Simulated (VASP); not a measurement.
# Te2Mo in VASP: single point with LDA

Aim: the single point of Te2Mo with LDA.

Program: VASP 6.6.1. These are calculated values, not measurements. Logs are shortened: lines on timing, memory, paths and dates and some standing lists are left out, and cuts for length are marked.

## (1) The cell of the first run

The cell holds a slab with vacuum, 3 atoms: a = 3.490 Å, b = 3.490 Å, c = 23.020 Å, α = 90.00°, β = 90.00°, γ = 120.00°.

## (2) Single point, LDA

INCAR reads:

```
SYSTEM = Te2Mo
ALGO = Normal
DIPOL = 0.5 0.5 0.404
EDIFF = 1E-6
ENCUT = 400
GGA = CA
GGA_COMPAT = .FALSE.
IDIPOL = 3
ISIF = 2
ISMEAR = 0
LASPH = .TRUE.
LCHARG = .TRUE.
LDIPOL = .TRUE.
LELF = .TRUE.
LREAL = .FALSE.
LVACPOTAV = .TRUE.
LVHAR = .TRUE.
LWAVE = .FALSE.
NBANDS = 20
NELM = 120
NELMDL = -8
PREC = Accurate
SIGMA = 0.04
```

KPOINTS reads:

```
k-points
0
G
  12 12 1
  0 0 0
```

POSCAR reads:

```
Te2Mo
1.0
    3.4899109100      0.0000000000      0.0000000000
   -1.7449554550      3.0223515050      0.0000000000
    0.0000000000      0.0000000000     23.0200000000
Te Mo
2 1
Direct
    0.6666666667      0.3333333333      0.3258661437
    0.6666666667      0.3333333333      0.4812749397
    0.3333333333      0.6666666667      0.4033701658
```

Potentials or basis: VASP PAW LDA potentials, release 64 (Te, Mo_sv).

Launch:

```
$ cat potpaw_LDA.64/Te/POTCAR potpaw_LDA.64/Mo_sv/POTCAR > POTCAR
$ mpirun -np 1 vasp_std > vasp.out
```

OUTCAR:

```text
SYSTEM = Te2Mo
   EDIFF = 1E-6
   ENCUT = 400
   GGA = CA
   ISIF = 2
   ISMEAR = 0
   LASPH = .TRUE.
   LREAL = .FALSE.
   NELM = 120
   NELMDL = -8
   PREC = Accurate

 ion  position               nearest neighbor table
   1  0.667  0.333  0.326-   3 2.69   3 2.69   3 2.69   2 3.58
   2  0.667  0.333  0.481-   3 2.70   3 2.70   3 2.70   1 3.58
   3  0.333  0.667  0.403-   1 2.69   1 2.69   1 2.69   2 2.70   2 2.70   2 2.70

  LATTYP: Found a hexagonal cell.
 ALAT       =     3.4899109100
 C/A-ratio  =     6.5961569202

  Lattice vectors:

 A1 = (   3.4899109100,   0.0000000000,   0.0000000000)
 A2 = (  -1.7449554550,   3.0223515050,   0.0000000000)
 A3 = (   0.0000000000,   0.0000000000,  23.0200000000)

Analysis of symmetry for initial positions (statically):
=====================================================================
 Subroutine PRICEL returns:
 Original cell was already a primitive cell.

 Routine SETGRP: Setting up the symmetry group for a
 hexagonal supercell.

 Subroutine GETGRP returns: Found  6 space group operations
 (whereof  6 operations were pure point group operations)
 out of a pool of 24 trial point group operations.

The static configuration has the point symmetry C_3v.

Analysis of symmetry for dynamics (positions and initial velocities):
=====================================================================
 Subroutine PRICEL returns:
 Original cell was already a primitive cell.

 Routine SETGRP: Setting up the symmetry group for a
 hexagonal supercell.

 Subroutine GETGRP returns: Found  6 space group operations
 (whereof  6 operations were pure point group operations)
 out of a pool of 24 trial point group operations.

The dynamic configuration has the point symmetry C_3v.

 Subroutine INISYM returns: Found  6 space group operations
 (whereof  6 operations are pure point group operations),
 and found     1 'primitive' translations

----------------------------------------------------------------------------------------

                                     Primitive cell

  volume of cell :     242.8089

  direct lattice vectors                    reciprocal lattice vectors
     3.489910910  0.000000000  0.000000000     0.286540266  0.165434100  0.000000000
    -1.744955455  3.022351505  0.000000000     0.000000000  0.330868199  0.000000000
     0.000000000  0.000000000 23.020000000     0.000000000  0.000000000  0.043440487

  length of vectors
     3.489910910  3.489910910 23.020000000     0.330868199  0.330868199  0.043440487

  position of ions in fractional coordinates (direct lattice)
     0.666666667  0.333333333  0.325866144
     0.666666667  0.333333333  0.481274940
     0.333333333  0.666666667  0.403370166

  ion indices of the primitive-cell ions
   primitive index   ion index
                 1           1
                 2           2
                 3           3

----------------------------------------------------------------------------------------

 KPOINTS: k-points

Automatic generation of k-mesh.
 Grid dimensions read from file:
 generate k-points for:   12   12    1

 Generating k-lattice:

  Cartesian coordinates                     Fractional coordinates (reciprocal lattice)
     0.023878355  0.013786175  0.000000000     0.083333333  0.000000000  0.000000000
     0.000000000  0.027572350  0.000000000     0.000000000  0.083333333  0.000000000
     0.000000000  0.000000000  0.043440487     0.000000000  0.000000000  1.000000000

  Length of vectors
     0.027572350  0.027572350  0.043440487

  Shift w.r.t. Gamma in fractional coordinates (k-lattice)
     0.000000000  0.000000000  0.000000000

 Subroutine IBZKPT returns following result:
 ===========================================

 Found     19 irreducible k-points:

 Following reciprocal coordinates:
            Coordinates               Weight
  0.000000  0.000000  0.000000      1.000000
  0.083333  0.000000  0.000000      6.000000
  0.166667  0.000000  0.000000      6.000000
  0.250000  0.000000  0.000000      6.000000
  0.333333  0.000000  0.000000      6.000000
  0.416667  0.000000  0.000000      6.000000
[... 11 lines left out ...]
  0.333333  0.250000  0.000000     12.000000
  0.333333  0.333333  0.000000      2.000000
   k-points           NKPTS =     19   k-points in BZ     NKDIM =     19   number of bands    NBANDS=     20
   number of dos      NEDOS =    301   number of ions     NIONS =      3
   total plane-waves  NPLWV =  86400
   dimension x,y,z NGX =    24 NGY =   24 NGZ =  150
   dimension x,y,z NGXF=    48 NGYF=   48 NGZF=  300
   ions per type =               2   1
   NGX,Y,Z   is equivalent  to a cutoff of  11.43, 11.43, 10.83 a.u.
   NGXF,Y,Z  is equivalent  to a cutoff of  22.87, 22.87, 21.67 a.u.
 SYSTEM =  Te2Mo
   PREC   = accura    normal or accurate (medium, high low for compatibility)
   ISTART =      0    job   : 0-new  1-cont  2-samecut
   ICHARG =      2    charge: 1-file 2-atom 10-const
   ISPIN  =      1    spin polarized calculation?
   LNONCOLLINEAR =      F non collinear calculations
   LSORBIT =      F    spin-orbit coupling
   LASPH  =      T    aspherical Exc in radial PAW
   ENCUT  =  400.0 eV  29.40 Ry    5.42 a.u.   5.69  5.69 37.54*2*pi/ulx,y,z
   NELM   =    120;   NELMIN=  2; NELMDL= -8     # of ELM steps
   EDIFF  = 0.1E-05   stopping-criterion for ELM
   LREAL  =      F    real-space projection
   EDIFFG = 0.1E-04   stopping-criterion for IOM
   NSW    =      0    number of steps for IOM
   IBRION =     -1    ionic relax: 0-MD 1-quasi-New 2-CG
   NFREE  =      0    steps in history (QN), initial steepest desc. (CG)
   ISIF   =      2    stress and relaxation
   ISYM   =      2    0-nonsym 1-usesym 2-fastsym
   POTIM  = 0.5000    time-step for ionic-motion
   TEBEG  =    0.0;   TEEND  =   0.0 temperature during run
   PSTRESS=    0.0 pullay stress
   NELECT =      26.0000    total number of electrons
   NUPDOWN=      -1.0000    fix difference up-down
   EMIN   =  10.00;   EMAX   =-10.00  energy-range for DOS
   EFERMI =   0.00;   METHOD = LEGACY
   ISMEAR =     0;   SIGMA  =   0.04  broadening in eV -4-tet -1-fermi 0-gaus
   EFERMI_NEDOS =   21; number of points for ismear=-14 and -15
   IALGO  =     38    algorithm
   IMIX   =      4    mixing-type and parameters
     AMIX     =   0.40;   BMIX     =  1.00
     AMIX_MAG =   1.60;   BMIX_MAG =  1.00
  volume/ion in A,a.u.               =      80.94       546.19
  Fermi-wavevector in a.u.,A,eV,Ry     =   0.777400  1.469073  8.222686  0.604350
  Thomas-Fermi vector in A             =   1.880079
   LORBIT       =      0    0 simple, 1 ext, 2 COOP (PROOUT), +10 PAW based schemes
   GGA     = CA    functional components
   LHFCALC =     F    Hartree Fock is set to
   AEXX    =    0.0000 exact exchange contribution
   IVDW    =     0    specifies the selected vdW correction
   LEPSILON=     F    determine dielectric tensor
   LRPA    =     F    only Hartree local field effects (RPA)
 non-spin polarized calculation
 Gauss-broadening in eV      SIGMA  =   0.04
  energy-cutoff  :      400.00
  volume of cell :      242.81
 maximum number of plane-waves:      4428
 NGX is ok and might be reduce to    24
   NGX = 11   NGY = 11   NGZ = 75

 number of electron      26.0000011 magnetization

 dipolmoment           0.000000      0.000000     -0.000791 electrons x Angstroem

 Free energy of the ion-electron system (eV)
  ---------------------------------------------------
  ext. energy  EPLUGINS =         0.00000000
  ---------------------------------------------------
  free energy    TOTEN  =       -20.46741265 eV

  energy without entropy =      -20.46741265  energy(sigma->0) =      -20.46741265

 E-fermi :  -0.8212     XC(G=0):  -3.7502

 val. band max:       -1.1694250020   @ k =   0.3333   0.3333   0.0000
 cond. band min:       0.0132694679   @ k =   0.3333   0.3333   0.0000
 fundamental gap:      1.1826944699
 Fermi energy:        -0.8211754699

 k-point     1 :       0.0000    0.0000    0.0000
  band No.  band energies     occupation
      1     -61.4043      2.00000
      2     -35.7886      2.00000
      3     -35.6295      2.00000
      4     -35.6295      2.00000
      5     -13.9614      2.00000
      6     -12.9549      2.00000
[... 12 lines left out ...]
     19       3.5652      0.00000
     20       4.2145      0.00000

 k-point     2 :       0.0833    0.0000    0.0000
  band No.  band energies     occupation
      1     -61.4035      2.00000
      2     -35.7864      2.00000
      3     -35.6396      2.00000
      4     -35.6319      2.00000
      5     -13.8603      2.00000
      6     -12.8859      2.00000
[... 12 lines left out ...]
     19       3.6858      0.00000
     20       4.3427      0.00000

 k-point     3 :       0.1667    0.0000    0.0000
  band No.  band energies     occupation
      1     -61.4014      2.00000
      2     -35.7802      2.00000
      3     -35.6668      2.00000
      4     -35.6381      2.00000
      5     -13.5665      2.00000
      6     -12.6858      2.00000
[... 12 lines left out ...]
     19       4.0319      0.00000
     20       4.6770      0.00000

 k-point     4 :       0.2500    0.0000    0.0000
  band No.  band energies     occupation
      1     -61.3985      2.00000
      2     -35.7717      2.00000
      3     -35.7036      2.00000
      4     -35.6467      2.00000
      5     -13.1113      2.00000
      6     -12.3777      2.00000
[... 12 lines left out ...]
     19       4.5627      0.00000
     20       5.2018      0.00000

 k-point     5 :       0.3333    0.0000    0.0000
  band No.  band energies     occupation
      1     -61.3956      2.00000
      2     -35.7633      2.00000
      3     -35.7402      2.00000
      4     -35.6553      2.00000
      5     -12.5624      2.00000
      6     -12.0138      2.00000
[... 12 lines left out ...]
     19       4.8384      0.00000
     20       4.9901      0.00000

 k-point     6 :       0.4167    0.0000    0.0000
  band No.  band energies     occupation
      1     -61.3935      2.00000
      2     -35.7668      2.00000
      3     -35.7570      2.00000
      4     -35.6615      2.00000
      5     -12.0598      2.00000
      6     -11.6941      2.00000
[... 12 lines left out ...]
     19       4.8503      0.00000
     20       5.2432      0.00000

 k-point     7 :       0.5000    0.0000    0.0000
  band No.  band energies     occupation
      1     -61.3927      2.00000
      2     -35.7765      2.00000
      3     -35.7548      2.00000
      4     -35.6638      2.00000
      5     -11.8404      2.00000
      6     -11.5608      2.00000
[... 12 lines left out ...]
     19       4.8523      0.00000
     20       5.5384      0.00000
[... 162 lines left out ...]
 k-point    15 :       0.3333    0.1667    0.0000
  band No.  band energies     occupation
      1     -61.3927      2.00000
      2     -35.7581      2.00000
      3     -35.7548      2.00000
      4     -35.6823      2.00000
      5     -11.8926      2.00000
      6     -11.5735      2.00000
[... 12 lines left out ...]
     19       5.7222      0.00000
     20       5.8120      0.00000

 k-point    16 :       0.4167    0.1667    0.0000
  band No.  band energies     occupation
      1     -61.3920      2.00000
      2     -35.7647      2.00000
      3     -35.7529      2.00000
      4     -35.6863      2.00000
      5     -11.6991      2.00000
      6     -11.4524      2.00000
[... 12 lines left out ...]
     19       5.7682      0.00000
     20       5.9854      0.00000

 k-point    17 :       0.2500    0.2500    0.0000
  band No.  band energies     occupation
      1     -61.3927      2.00000
      2     -35.7548      2.00000
      3     -35.7495      2.00000
      4     -35.6910      2.00000
      5     -11.9094      2.00000
      6     -11.5777      2.00000
[... 12 lines left out ...]
     19       5.3206      0.00000
     20       5.8334      0.00000

 k-point    18 :       0.3333    0.2500    0.0000
  band No.  band energies     occupation
      1     -61.3917      2.00000
      2     -35.7517      2.00000
      3     -35.7516      2.00000
      4     -35.7054      2.00000
      5     -11.6174      2.00000
      6     -11.3874      2.00000
[... 12 lines left out ...]
     19       4.8825      0.00000
     20       5.9846      0.00000

 k-point    19 :       0.3333    0.3333    0.0000
  band No.  band energies     occupation
      1     -61.3913      2.00000
      2     -35.7507      2.00000
      3     -35.7415      2.00000
      4     -35.7216      2.00000
      5     -11.5126      2.00000
      6     -11.3150      2.00000
[... 12 lines left out ...]
     19       4.0417      0.00000
     20       6.1762      0.00000

------------------------ aborting loop because EDIFF is reached ----------------------------------------

  FORCE on cell =-STRESS in cart. coord.  units (eV):
  Direction    XX          YY          ZZ          XY          YZ          ZX
  --------------------------------------------------------------------------------------
  -------------------------------------------------------------------------------------
  Total       -0.5188613     -0.5188613     -0.0315147      0.0000000      0.0000000     -0.0000000
  in kB       -3.4237123     -3.4237123     -0.2079499      0.0000000      0.0000000     -0.0000000
  external PRESSURE =      -2.3517915 kB  Pullay stress =       0.0000000 kB

 VOLUME and BASIS-vectors are now :
 -----------------------------------------------------------------------------
  energy-cutoff  :      400.00
  volume of cell :      242.81
      direct lattice vectors                 reciprocal lattice vectors
     3.489910910  0.000000000  0.000000000     0.286540266  0.165434100  0.000000000
    -1.744955455  3.022351505  0.000000000     0.000000000  0.330868199  0.000000000
     0.000000000  0.000000000 23.020000000     0.000000000  0.000000000  0.043440487

 POSITION                                       TOTAL-FORCE (eV/Angst)
 -----------------------------------------------------------------------------------
      1.74496      1.00745      7.50144        -0.000000      0.000000     -0.069249
      1.74496      1.00745     11.07895         0.000000     -0.000000     -0.036851
     -0.00000      2.01490      9.28558         0.000000     -0.000000      0.106101
 -----------------------------------------------------------------------------------
    total drift:                                0.000000     -0.000000     -0.000092

  FREE ENERGIE OF THE ION-ELECTRON SYSTEM (eV)
  ---------------------------------------------------
  free  energy   TOTEN  =       -20.4674126497 eV

  energy  without entropy=      -20.4674126497  energy(sigma->0) =      -20.46741265

 vacuum level on the upper side and lower side of the slab         4.007         4.021
```

Wall time 56 s (1 thread of Intel Xeon 8481C, shared host); peak memory 0.25 GiB.

Results:

| Property | Result |
| --- | --- |
| Free energy | -20.4674 eV |
| Largest force | 0.106 eV/Å |
| Band gap on the k mesh | 1.18 eV |

Forces in eV/Å, atoms in the order of the input:
```
Te   0.000  0.000 -0.069
Te   0.000  0.000 -0.037
Mo   0.000  0.000  0.106
```

Levels at points of the mesh, in eV from the valence-band top:
```csv
k point,band 9,band 10,band 11,band 12,band 13,band 14,band 15,band 16,band 17,band 18
"(0.00, 0.00, 0.00)",-1.68,-1.68,-0.85,-0.85,-0.51,3.30,3.30,3.62,3.62,4.40
"(0.50, 0.00, 0.00)",-3.36,-2.33,-1.62,-0.74,-0.20,1.53,1.85,3.42,3.90,4.04
```

Caveat: spin-orbit coupling is left out, which moves the levels of the heavy elements.
